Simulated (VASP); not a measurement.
# K2Li2C (P4/mmm) in VASP: further runs, part 3 of 3

VASP 6.6.1. Earlier steps stand in the parts before.

## (4) Relaxation of cell and atoms, PBE

Contents of INCAR:

```
PREC = Accurate
ENCUT = 600
EDIFF = 1E-6
ISMEAR = 0
SIGMA = 0.1
LREAL = False
LASPH = True
NELM = 60
ALGO = Normal
ISIF = 3
LWAVE = False
LCHARG = False
GGA = PE
IBRION = 2
NSW = 90
EDIFFG = -0.04
```

Contents of KPOINTS:

```
Automatic mesh
0
Gamma
  4 4 2
```

Contents of POSCAR:

```
K2Li2C
1.0
    4.1505652300      0.0000000000      0.0000000000
    0.0000000000      4.1505652300      0.0000000000
    0.0000000000      0.0000000000      7.5210343100
K Li C
2 2 1
Direct
    0.0000000000      0.0000000000      0.2278172100
    0.0000000000      0.0000000000      0.7721827900
    0.0000000000      0.5000000000      0.5000000000
    0.5000000000      0.0000000000      0.5000000000
    0.0000000000      0.0000000000      0.5000000000
```

Potentials or basis: VASP PAW PBE potentials, release 64 (K_sv, Li_sv, C).

On the command line:

```
cat potpaw_PBE.64/K_sv/POTCAR potpaw_PBE.64/Li_sv/POTCAR potpaw_PBE.64/C/POTCAR > POTCAR
mpirun -np 1 vasp_std > vasp.out
```

OUTCAR:

```text
PREC = Accurate
   ENCUT = 600
   EDIFF = 1E-6
   ISMEAR = 0
   LREAL = False
   LASPH = True
   NELM = 60
   ISIF = 3
   GGA = PE
   IBRION = 2
   NSW = 90
   EDIFFG = -0.04

 ion  position               nearest neighbor table
   1  0.000  0.000  0.228-   5 2.05   4 2.92   3 2.92   3 2.92   4 2.92   2 3.43
   2  0.000  0.000  0.772-   5 2.05   4 2.92   3 2.92   3 2.92   4 2.92   1 3.43
   3  0.000  0.500  0.500-   5 2.08   5 2.08   1 2.92   1 2.92   2 2.92   2 2.92
   4  0.500  0.000  0.500-   5 2.08   5 2.08   1 2.92   1 2.92   2 2.92   2 2.92
   5  0.000  0.000  0.500-   1 2.05   2 2.05   3 2.08   4 2.08   3 2.08   4 2.08

  LATTYP: Found a simple tetragonal cell.
 ALAT       =     4.1505652300
 C/A-ratio  =     1.8120506228

  Lattice vectors:

 A1 = (   4.1505652300,   0.0000000000,   0.0000000000)
 A2 = (   0.0000000000,   4.1505652300,   0.0000000000)
 A3 = (   0.0000000000,   0.0000000000,   7.5210343100)

Analysis of symmetry for initial positions (statically):
=====================================================================
 Subroutine PRICEL returns:
 Original cell was already a primitive cell.

 Routine SETGRP: Setting up the symmetry group for a
 simple tetragonal supercell.

 Subroutine GETGRP returns: Found 16 space group operations
 (whereof 16 operations were pure point group operations)
 out of a pool of 16 trial point group operations.

The static configuration has the point symmetry D_4h.

Analysis of symmetry for dynamics (positions and initial velocities):
=====================================================================
 Subroutine PRICEL returns:
 Original cell was already a primitive cell.

 Routine SETGRP: Setting up the symmetry group for a
 simple tetragonal supercell.

 Subroutine GETGRP returns: Found 16 space group operations
 (whereof 16 operations were pure point group operations)
 out of a pool of 16 trial point group operations.

The dynamic configuration has the point symmetry D_4h.

 Subroutine INISYM returns: Found 16 space group operations
 (whereof 16 operations are pure point group operations),
 and found     1 'primitive' translations

----------------------------------------------------------------------------------------

                                     Primitive cell

  volume of cell :     129.5663

  direct lattice vectors                    reciprocal lattice vectors
     4.150565230  0.000000000  0.000000000     0.240931041  0.000000000  0.000000000
     0.000000000  4.150565230  0.000000000     0.000000000  0.240931041  0.000000000
     0.000000000  0.000000000  7.521034310     0.000000000  0.000000000  0.132960436

  length of vectors
     4.150565230  4.150565230  7.521034310     0.240931041  0.240931041  0.132960436

  position of ions in fractional coordinates (direct lattice)
     0.000000000  0.000000000  0.227817210
     0.000000000  0.000000000  0.772182790
     0.000000000  0.500000000  0.500000000
     0.500000000  0.000000000  0.500000000
     0.000000000  0.000000000  0.500000000

  ion indices of the primitive-cell ions
   primitive index   ion index
                 1           1
                 2           2
                 3           3
                 4           4
                 5           5

[... 37 lines left out ...]
  0.250000  0.250000  0.500000      4.000000
  0.500000  0.250000  0.500000      4.000000
  0.500000  0.500000  0.500000      1.000000
   k-points           NKPTS =     12   k-points in BZ     NKDIM =     12   number of bands    NBANDS=     18
   number of dos      NEDOS =    301   number of ions     NIONS =      5
   total plane-waves  NPLWV =  77760
   dimension x,y,z NGX =    36 NGY =   36 NGZ =   60
   dimension x,y,z NGXF=    72 NGYF=   72 NGZF=  120
   ions per type =               2   2   1
   NGX,Y,Z   is equivalent  to a cutoff of  14.42, 14.42, 13.26 a.u.
   NGXF,Y,Z  is equivalent  to a cutoff of  28.84, 28.84, 26.52 a.u.
 SYSTEM =  unknown system
   PREC   = accura    normal or accurate (medium, high low for compatibility)
   ISTART =      0    job   : 0-new  1-cont  2-samecut
   ICHARG =      2    charge: 1-file 2-atom 10-const
   ISPIN  =      1    spin polarized calculation?
   LNONCOLLINEAR =      F non collinear calculations
   LSORBIT =      F    spin-orbit coupling
   LASPH  =      T    aspherical Exc in radial PAW
   ENCUT  =  600.0 eV  44.10 Ry    6.64 a.u.   8.29  8.29 15.02*2*pi/ulx,y,z
   NELM   =     60;   NELMIN=  2; NELMDL= -5     # of ELM steps
   EDIFF  = 0.1E-05   stopping-criterion for ELM
   LREAL  =      F    real-space projection
   EDIFFG = -.4E-01   stopping-criterion for IOM
   NSW    =     90    number of steps for IOM
   IBRION =      2    ionic relax: 0-MD 1-quasi-New 2-CG
   NFREE  =      1    steps in history (QN), initial steepest desc. (CG)
   ISIF   =      3    stress and relaxation
   ISYM   =      2    0-nonsym 1-usesym 2-fastsym
   POTIM  = 0.5000    time-step for ionic-motion
   TEBEG  =    0.0;   TEEND  =   0.0 temperature during run
   PSTRESS=    0.0 pullay stress
   NELECT =      28.0000    total number of electrons
   NUPDOWN=      -1.0000    fix difference up-down
   EMIN   =  10.00;   EMAX   =-10.00  energy-range for DOS
   EFERMI =   0.00;   METHOD = LEGACY
   ISMEAR =     0;   SIGMA  =   0.10  broadening in eV -4-tet -1-fermi 0-gaus
   EFERMI_NEDOS =   21; number of points for ismear=-14 and -15
   IALGO  =     38    algorithm
   IMIX   =      4    mixing-type and parameters
     AMIX     =   0.40;   BMIX     =  1.00
     AMIX_MAG =   1.60;   BMIX_MAG =  1.00
  volume/ion in A,a.u.               =      25.91       174.87
  Fermi-wavevector in a.u.,A,eV,Ry     =   0.982419  1.856503 13.131628  0.965147
  Thomas-Fermi vector in A             =   2.113500
   LORBIT       =      0    0 simple, 1 ext, 2 COOP (PROOUT), +10 PAW based schemes
   GGA     = PE    functional components
   LHFCALC =     F    Hartree Fock is set to
   AEXX    =    0.0000 exact exchange contribution
   IVDW    =     0    specifies the selected vdW correction
   LEPSILON=     F    determine dielectric tensor
   LRPA    =     F    only Hartree local field effects (RPA)
 conjugate gradient relaxation of ions
 non-spin polarized calculation
 Gauss-broadening in eV      SIGMA  =   0.10
  energy-cutoff  :      600.00
  volume of cell :      129.57
 maximum number of plane-waves:      4350
 NGX is ok and might be reduce to    36

--------------------------------------- Ionic step        1  -------------------------------------------

 number of electron      28.0000015 magnetization

 Free energy of the ion-electron system (eV)
  ---------------------------------------------------
  ext. energy  EPLUGINS =         0.00000000
  ---------------------------------------------------
  free energy    TOTEN  =        -9.63201359 eV

  energy without entropy =       -9.62640026  energy(sigma->0) =       -9.62920693

------------------------ aborting loop because EDIFF is reached ----------------------------------------

  FORCE on cell =-STRESS in cart. coord.  units (eV):
  Direction    XX          YY          ZZ          XY          YZ          ZX
  --------------------------------------------------------------------------------------
  -------------------------------------------------------------------------------------
  Total        1.6102430      1.6102430     20.5358137      0.0000000      0.0000000     -0.0000000
  in kB       19.9117735     19.9117735    253.9396063      0.0000000      0.0000000     -0.0000000
  external PRESSURE =      97.9210511 kB  Pullay stress =       0.0000000 kB
[... 260 lines left out ...]
--------------------------------------- Ionic step        8  -------------------------------------------

 number of electron      27.9999995 magnetization

 E-fermi :  -0.0045     XC(G=0):  -6.4098

 val. band max:       -0.0571515962   @ k =   0.0000   0.0000   0.5000
 cond. band min:       0.0262323620   @ k =   0.0000   0.0000   0.5000
 fundamental gap:      0.0833839582
 Fermi energy:        -0.0044737907

 k-point     1 :       0.0000    0.0000    0.0000
  band No.  band energies     occupation
      1     -44.5274      2.00000
      2     -44.5087      2.00000
      3     -31.4496      2.00000
      4     -31.4429      2.00000
      5     -14.9639      2.00000
      6     -14.9437      2.00000
[... 279 lines left out ...]
--------------------------------------- Ionic step        9  -------------------------------------------

 number of electron      28.0000007 magnetization

 Free energy of the ion-electron system (eV)
  ---------------------------------------------------
  ext. energy  EPLUGINS =         0.00000000
  ---------------------------------------------------
  free energy    TOTEN  =       -12.18358827 eV

  energy without entropy =      -12.15503320  energy(sigma->0) =      -12.16931073

 E-fermi :   0.0179     XC(G=0):  -6.4204

 val. band max:        0.0021918753   @ k =   0.0000   0.0000   0.5000
 cond. band min:       0.0417391184   @ k =   0.5000   0.0000   0.0000
 fundamental gap:      0.0395472430
 Fermi energy:         0.0179264156

 k-point     1 :       0.0000    0.0000    0.0000
  band No.  band energies     occupation
      1     -44.4906      2.00000
      2     -44.4717      2.00000
      3     -31.3862      2.00000
      4     -31.3802      2.00000
      5     -14.9076      2.00000
      6     -14.8828      2.00000
[... 273 lines left out ...]
  FREE ENERGIE OF THE ION-ELECTRON SYSTEM (eV)
  ---------------------------------------------------
  free  energy   TOTEN  =       -12.1835882652 eV

  energy  without entropy=      -12.1550331968  energy(sigma->0) =      -12.16931073

 reached required accuracy - stopping structural energy minimisation
```

OSZICAR:

```text
N       E                     dE             d eps       ncg     rms          rms(c)
DAV:   1     0.231297407416E+03    0.23130E+03   -0.13877E+04   432   0.160E+03
DAV:   2     0.107649435159E+02   -0.22053E+03   -0.21514E+03   512   0.413E+02
DAV:   3    -0.174926142740E+02   -0.28258E+02   -0.26895E+02   748   0.103E+02
[... 98 lines left out ...]
DAV:   5    -0.121835215391E+02    0.12977E-03   -0.76945E-04   782   0.169E-01    0.115E-01
DAV:   6    -0.121835748083E+02   -0.53269E-04   -0.20896E-04   818   0.745E-02    0.198E-02
DAV:   7    -0.121835858617E+02   -0.11053E-04   -0.22331E-05   792   0.292E-02    0.702E-03
DAV:   8    -0.121835881895E+02   -0.23278E-05   -0.18701E-06   342   0.853E-03    0.118E-03
DAV:   9    -0.121835882652E+02   -0.75657E-07   -0.18292E-07   216   0.322E-03
   9 F= -.12183588E+02 E0= -.12169311E+02  d E =-.745172E-02
```

Wall time 2.8 min (1 thread of Intel Xeon Platinum 8488C (Sapphire Rapids), shared host); peak memory 0.29 GiB.

Results:

```
Free energy                           : -12.1836 eV
Relaxed volume                        : 33.56 Å³/atom
Relaxed cell                          : a = 4.211 Å, b = 4.211 Å, c = 9.460 Å, α = 90.00°, β = 90.00°, γ = 90.00°
Space group after relaxing (to 0.1 Å) : P4/mmm (No. 123)
Energy gained by relaxing             : 510.3 meV/atom
Ionic steps                           : 9
Pressure after relaxing               : 0.0 GPa
Largest force after relaxing          : 0.035 eV/Å
Band gap on the k mesh                : zero (bands 14 and 15 overlap by 0.64 eV)
```

Forces on the atoms (eV/Å):
```
K    0.000  0.000  0.035
K    0.000  0.000 -0.035
Li   0.000  0.000  0.000
Li   0.000  0.000  0.000
C    0.000  0.000  0.000
```

Step by step:
```csv
step,energy change (eV),largest force (eV/Å),pressure (GPa),volume (Å³)
1,0.0000,4.6290,9.79,129.57
2,-2.4983,0.2236,0.39,160.10
3,-2.4991,0.3036,0.16,161.94
4,-2.4997,0.2758,0.24,161.27
5,-2.5113,0.2521,0.17,162.35
6,-2.5352,0.1925,-0.02,165.58
7,-2.5386,0.1184,-0.38,172.03
8,-2.5441,0.1427,-0.21,169.09
9,-2.5516,0.0351,0.01,167.79
```

Final structure:
```cif
data_structure
_symmetry_space_group_name_H-M 'P 1'
_symmetry_Int_Tables_number 1
_cell_length_a 4.2114
_cell_length_b 4.2114
_cell_length_c 9.4603
_cell_angle_alpha 90.000
_cell_angle_beta 90.000
_cell_angle_gamma 90.000
_cell_volume 167.79
loop_
_atom_site_label
_atom_site_type_symbol
_atom_site_fract_x
_atom_site_fract_y
_atom_site_fract_z
_atom_site_occupancy
K1 K 0.00000 0.00000 0.21139 1
K2 K 0.00000 0.00000 0.78861 1
Li1 Li 0.00000 0.50000 0.50000 1
Li2 Li 0.50000 0.00000 0.50000 1
C1 C 0.00000 0.00000 0.50000 1
```

Caveat: the k points lie up to 0.37 Å⁻¹ apart in the final cell, too coarse for converged energies and pressures of a metal; the cutoff is under 1.25 times the usual one of these potentials, so pressure, stress and relaxed cells hold a basis-set (Pulay) error; the volume moved by over 15 % at a fixed basis, so the end points are rough.

## (5) The runs side by side

```csv
task,cell,cutoff (eV),gap on the mesh (eV),largest force (eV/Å)
single point,"a = 4.151, b = 4.151, c = 7.521 Å, 5 atoms, atomic positions A",520,none,4.63
single point,"a = 4.218, b = 4.218, c = 9.901 Å, 5 atoms, atomic positions B",520,none,0.01
relaxation of cell and atoms,"relaxed from a = 4.151, b = 4.151, c = 7.521 Å, 5 atoms, atomic positions A",600,none,0.04
```

Alike in all rows: level PBE; potentials or basis VASP PAW PBE potentials, release 64 (K_sv, Li_sv, C); no spin polarisation; k mesh 4 × 4 × 2; smearing gaussian 0.1 eV.

Caveats: all runs use coarse meshes; the cutoff is under 1.25 times the usual one of these potentials, so pressure, stress and relaxed cells hold a basis-set (Pulay) error; forces of over 1 eV/Å act on the atoms, so gaps and moduli don't describe the material at rest (at least some runs); the volume moved by over 15 % at a fixed basis, so the end points are rough (at least some runs).

Absolute energies hang on the potentials; compare differences alone.

The gap in the log of VASP goes by the Fermi energy; the results here count the filled bands.